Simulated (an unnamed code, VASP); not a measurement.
Mg2O: VASP beside the unnamed code

```
Mg O
1.0
     0.00000    3.74733    3.74733
     3.74733    0.00000    3.74733
     3.74733    3.74733    0.00000
Mg O
4 2
Direct
  0.62500 0.62500 0.62500
  0.62500 0.62500 0.12500
  0.62500 0.12500 0.62500
  0.12500 0.62500 0.62500
  0.00000 0.00000 0.00000
  0.25000 0.25000 0.25000
```

Alike in both runs: functional PBE; k mesh 4 × 4 × 4; occupations gaussian, width 0.2 eV; no spin polarisation.

The unnamed code relaxed the structure, and its values are those at the end. VASP's run is a single point on that final structure, the one shown.

|  | VASP | unnamed code |
| --- | --- | --- |
| version | VASP 6.6.1 | unnamed code |
| potentials or method | VASP PAW PBE potentials, release 64 (Mg, O) | scalar-relativistic, plane waves, PAW |
| plane-wave cutoff (eV) | 600 | 420 |
| valence electrons in the cell | 20 | 52 |

The unnamed code gave:

* gap on the k mesh at the Fermi level (eV): 1.26
* least direct gap on the mesh (eV): 1.28
* pressure (GPa): -0.3

**Question.** Which values does VASP return?

**Answer.** gap on the k mesh at the Fermi level (eV): 1.26; least direct gap on the mesh (eV): 1.28; pressure (GPa): -0.4.

VASP's potentials hold 20 valence electrons a cell and the unnamed code's 52, so a difference there can come from the potentials and not from the codes.

Run times:

- unnamed code: 9.7 s of wall time on 1 thread of an Intel Xeon at 2.5 GHz (Skylake/Cascade Lake), started by `dft run input.yaml --threads 1 --pin off --max-ram 2560MiB --backend cpu --events-out ev --progress --plain --runs-dir out`.

Each run was timed once on a shared host, so it is rough. The unnamed code's time covers its whole relaxation, of 2 steps. The unnamed code was a development build. These times show the scale of the cost.
